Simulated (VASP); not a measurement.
# K3TaO3 (P4/mmm) in VASP: single point with PBE

Aim: the single point of K3TaO3 with PBE.

All numbers are computed with VASP 6.6.1; they aren't measurements. Logs are shortened: lines on timing, memory, paths and dates and some standing lists are left out, and cuts for length are marked.

### 1 The cell of the first run

Symmetry: P4/mmm, No. 123, tetragonal system. Conventional cell: a = 3.584 Å, b = 3.584 Å, c = 11.189 Å, α = 90.00°, β = 90.00°, γ = 90.00°. K (site symmetry 4/mmm) has 4 O at 2.53 Å within 3.3 Å. Within 3.7 Å of K (site symmetry 4mm) lie 5 O at 2.68 to 2.74 Å and 8 K at 3.58 to 3.69 Å. Ta (site symmetry 4/mmm) has 2 O at 1.87 Å within 2.5 Å. O (site symmetry 4mm) has 1 Ta at 1.87 Å within 2.5 Å. Within 3.3 Å of O (site symmetry 4/mmm) lie 6 K at 2.53 to 2.68 Å.

The cell was generated, and may not be a known phase.

### 2 Single point, PBE

The input, INCAR:

```
PREC = Accurate
ENCUT = 600
EDIFF = 1E-6
ISMEAR = 0
SIGMA = 0.15
LREAL = False
LASPH = True
NELM = 120
ALGO = Normal
ISIF = 2
LWAVE = False
LCHARG = True
GGA = PE
LELF = True
LVHAR = True
NBANDS = 37
GGA_COMPAT = False
```

The input, KPOINTS:

```
regular mesh
0
Gamma
  3 3 2
```

The input, POSCAR:

```
K3TaO3
1.0
    3.5841616289      0.0000000000      0.0000000000
    0.0000000000      3.5841616289      0.0000000000
    0.0000000000      0.0000000000     11.1888953679
K Ta O
3 1 3
Direct
    0.0000000000      0.0000000000      0.0000000000
    0.5000000000      0.5000000000      0.7600868343
    0.5000000000      0.5000000000      0.2399131657
    0.0000000000      0.0000000000      0.5000000000
    0.0000000000      0.0000000000      0.6674787543
    0.0000000000      0.0000000000      0.3325212457
    0.5000000000      0.5000000000      0.0000000000
```

Potentials or basis: VASP PAW PBE potentials, release 64 (K_sv, Ta_pv, O).

Run with:

```bash
$ cat potpaw_PBE.64/K_sv/POTCAR potpaw_PBE.64/Ta_pv/POTCAR potpaw_PBE.64/O/POTCAR > POTCAR
$ mpirun -np 1 vasp_std > vasp.out
```

OUTCAR:

```text
PREC = Accurate
   ENCUT = 600
   EDIFF = 1E-6
   ISMEAR = 0
   LREAL = False
   LASPH = True
   NELM = 120
   ISIF = 2
   GGA = PE

 ion  position               nearest neighbor table
   1  0.000  0.000  0.000-   7 2.53   7 2.53   7 2.53   7 2.53   3 3.69   3 3.69   2 3.69   3 3.69
                             2 3.69   2 3.69   3 3.69   2 3.69
   2  0.500  0.500  0.760-   7 2.68   5 2.74   5 2.74   5 2.74   5 2.74   1 3.69   1 3.69   1 3.69
                             1 3.69
   3  0.500  0.500  0.240-   7 2.68   6 2.74   6 2.74   6 2.74   6 2.74   1 3.69   1 3.69   1 3.69
                             1 3.69
   4  0.000  0.000  0.500-   5 1.87   6 1.87
   5  0.000  0.000  0.667-   4 1.87   2 2.74   2 2.74   2 2.74   2 2.74
   6  0.000  0.000  0.333-   4 1.87   3 2.74   3 2.74   3 2.74   3 2.74
   7  0.500  0.500  0.000-   1 2.53   1 2.53   1 2.53   1 2.53   3 2.68   2 2.68

  LATTYP: Found a simple tetragonal cell.
 ALAT       =     3.5841616289
 C/A-ratio  =     3.1217608262

  Lattice vectors:

 A1 = (   3.5841616289,   0.0000000000,   0.0000000000)
 A2 = (   0.0000000000,   3.5841616289,   0.0000000000)
 A3 = (   0.0000000000,   0.0000000000,  11.1888953679)

Analysis of symmetry for initial positions (statically):
=====================================================================
 Subroutine PRICEL returns:
 Original cell was already a primitive cell.

 Routine SETGRP: Setting up the symmetry group for a
 simple tetragonal supercell.

 Subroutine GETGRP returns: Found 16 space group operations
 (whereof 16 operations were pure point group operations)
 out of a pool of 16 trial point group operations.

The static configuration has the point symmetry D_4h.

Analysis of symmetry for dynamics (positions and initial velocities):
=====================================================================
 Subroutine PRICEL returns:
 Original cell was already a primitive cell.

 Routine SETGRP: Setting up the symmetry group for a
 simple tetragonal supercell.

 Subroutine GETGRP returns: Found 16 space group operations
 (whereof 16 operations were pure point group operations)
 out of a pool of 16 trial point group operations.

The dynamic configuration has the point symmetry D_4h.

 Subroutine INISYM returns: Found 16 space group operations
 (whereof 16 operations are pure point group operations),
 and found     1 'primitive' translations

----------------------------------------------------------------------------------------
[... 89 lines left out ...]
   NFREE  =      0    steps in history (QN), initial steepest desc. (CG)
   ISIF   =      2    stress and relaxation
   ISYM   =      2    0-nonsym 1-usesym 2-fastsym
   POTIM  = 0.5000    time-step for ionic-motion
   TEBEG  =    0.0;   TEEND  =   0.0 temperature during run
   PSTRESS=    0.0 pullay stress
   NELECT =      56.0000    total number of electrons
   NUPDOWN=      -1.0000    fix difference up-down
   EMIN   =  10.00;   EMAX   =-10.00  energy-range for DOS
   EFERMI =   0.00;   METHOD = LEGACY
   ISMEAR =     0;   SIGMA  =   0.15  broadening in eV -4-tet -1-fermi 0-gaus
   EFERMI_NEDOS =   21; number of points for ismear=-14 and -15
   IALGO  =     38    algorithm
   IMIX   =      4    mixing-type and parameters
     AMIX     =   0.40;   BMIX     =  1.00
     AMIX_MAG =   1.60;   BMIX_MAG =  1.00
  volume/ion in A,a.u.               =      20.53       138.57
  Fermi-wavevector in a.u.,A,eV,Ry     =   1.195685  2.259517 19.451735  1.429662
  Thomas-Fermi vector in A             =   2.331644
   LORBIT       =      0    0 simple, 1 ext, 2 COOP (PROOUT), +10 PAW based schemes
   GGA     = PE    functional components
   LHFCALC =     F    Hartree Fock is set to
   AEXX    =    0.0000 exact exchange contribution
   IVDW    =     0    specifies the selected vdW correction
   LEPSILON=     F    determine dielectric tensor
   LRPA    =     F    only Hartree local field effects (RPA)
 non-spin polarized calculation
 Gauss-broadening in eV      SIGMA  =   0.15
  energy-cutoff  :      600.00
  volume of cell :      143.73
 maximum number of plane-waves:      4826
 NGX is ok and might be reduce to    30
   NGX = 15   NGY = 15   NGZ = 45

 number of electron      55.9999995 magnetization

 Free energy of the ion-electron system (eV)
  ---------------------------------------------------
  ext. energy  EPLUGINS =         0.00000000
  ---------------------------------------------------
  free energy    TOTEN  =       -38.46730420 eV

  energy without entropy =      -38.41224265  energy(sigma->0) =      -38.43977342

 E-fermi :   1.0232     XC(G=0):  -8.8681

 val. band max:        0.8753723956   @ k =   0.3333   0.3333   0.0000
 cond. band min:       1.0867461345   @ k =   0.3333   0.0000   0.0000
 fundamental gap:      0.2113737390
 Fermi energy:         1.0232492803

 k-point     1 :       0.0000    0.0000    0.0000
  band No.  band energies     occupation
      1     -34.5234      2.00000
      2     -34.5145      2.00000
      3     -34.5145      2.00000
      4     -28.4763      2.00000
      5     -28.4733      2.00000
      6     -27.2810      2.00000
[... 229 lines left out ...]
     36       7.2820      0.00000
     37       7.3353      0.00000

------------------------ aborting loop because EDIFF is reached ----------------------------------------

  FORCE on cell =-STRESS in cart. coord.  units (eV):
  Direction    XX          YY          ZZ          XY          YZ          ZX
  --------------------------------------------------------------------------------------
  -------------------------------------------------------------------------------------
  Total        0.0061088      0.0061088      0.7379612      0.0000000     -0.0000000      0.0000000
  in kB        0.0680932      0.0680932      8.2258683      0.0000000     -0.0000000      0.0000000
  external PRESSURE =       2.7873515 kB  Pullay stress =       0.0000000 kB

 VOLUME and BASIS-vectors are now :
 -----------------------------------------------------------------------------
  energy-cutoff  :      600.00
  volume of cell :      143.73
      direct lattice vectors                 reciprocal lattice vectors
     3.584161629  0.000000000  0.000000000     0.279005275  0.000000000  0.000000000
     0.000000000  3.584161629  0.000000000     0.000000000  0.279005275  0.000000000
     0.000000000  0.000000000 11.188895368     0.000000000  0.000000000  0.089374328

 POSITION                                       TOTAL-FORCE (eV/Angst)
 -----------------------------------------------------------------------------------
      0.00000      0.00000      0.00000         0.000000      0.000000      0.000000
      1.79208      1.79208      8.50453        -0.000000     -0.000000     -0.003195
      1.79208      1.79208      2.68436         0.000000      0.000000      0.003195
      0.00000      0.00000      5.59445         0.000000      0.000000      0.000000
      0.00000      0.00000      7.46835         0.000000      0.000000      0.156713
      0.00000      0.00000      3.72055        -0.000000      0.000000     -0.156713
      1.79208      1.79208      0.00000         0.000000      0.000000      0.000000
 -----------------------------------------------------------------------------------
    total drift:                                0.000000      0.000000     -0.000000

  FREE ENERGIE OF THE ION-ELECTRON SYSTEM (eV)
  ---------------------------------------------------
  free  energy   TOTEN  =       -38.4673041992 eV

  energy  without entropy=      -38.4122426477  energy(sigma->0) =      -38.43977342
```

OSZICAR:

```text
N       E                     dE             d eps       ncg     rms          rms(c)
DAV:   1     0.536578923172E+03    0.53658E+03   -0.31058E+04   444   0.161E+03
DAV:   2    -0.962148359849E+01   -0.54620E+03   -0.53011E+03   543   0.440E+02
DAV:   3    -0.502369275895E+02   -0.40615E+02   -0.40294E+02   544   0.111E+02
[... 12 lines left out ...]
DAV:  16    -0.384673054685E+02    0.10595E-03   -0.89207E-05   571   0.483E-02    0.254E-02
DAV:  17    -0.384673166724E+02   -0.11204E-04   -0.12141E-05   577   0.195E-02    0.439E-02
DAV:  18    -0.384673071052E+02    0.95672E-05   -0.95910E-06   472   0.141E-02    0.218E-02
DAV:  19    -0.384673042557E+02    0.28495E-05   -0.11321E-06   353   0.601E-03    0.137E-03
DAV:  20    -0.384673041992E+02    0.56493E-07   -0.94034E-08   252   0.197E-03
   1 F= -.38467304E+02 E0= -.38439773E+02  d E =-.550616E-01
```

stdout:

```text
POSCAR found type information on POSCAR K TaO
 POSCAR found :  3 types and       7 ions
 scaLAPACK will be used
 LDA part: xc-table for (Slater+PW92), standard interpolation
 POSCAR, INCAR and KPOINTS ok, starting setup
 FFT: planning ... GRIDC
 FFT: planning ... GRID_SOFT
 FFT: planning ... GRID
 WAVECAR not read
 entering main loop
```

Run time: 66 s. Hardware: 1 thread of Intel Xeon 8481C, shared host; peak memory 0.28 GiB.

What came out:

- Free energy: -38.4673 eV
- Pressure: 0.3 GPa
- Largest force: 0.157 eV/Å
- Band gap on the k mesh: zero (bands 28 and 29 overlap by 0.06 eV)

Forces in eV/Å, atoms in the order of the input:
```
K    0.000  0.000  0.000
K    0.000  0.000 -0.003
K    0.000  0.000  0.003
Ta   0.000  0.000  0.000
O    0.000  0.000  0.157
O    0.000  0.000 -0.157
O    0.000  0.000  0.000
```

Caveat: the k points lie up to 0.58 Å⁻¹ apart; spin-orbit coupling is left out, which moves the levels of the heavy elements.

The gap in the log of VASP goes by the Fermi energy; the results here count the filled bands.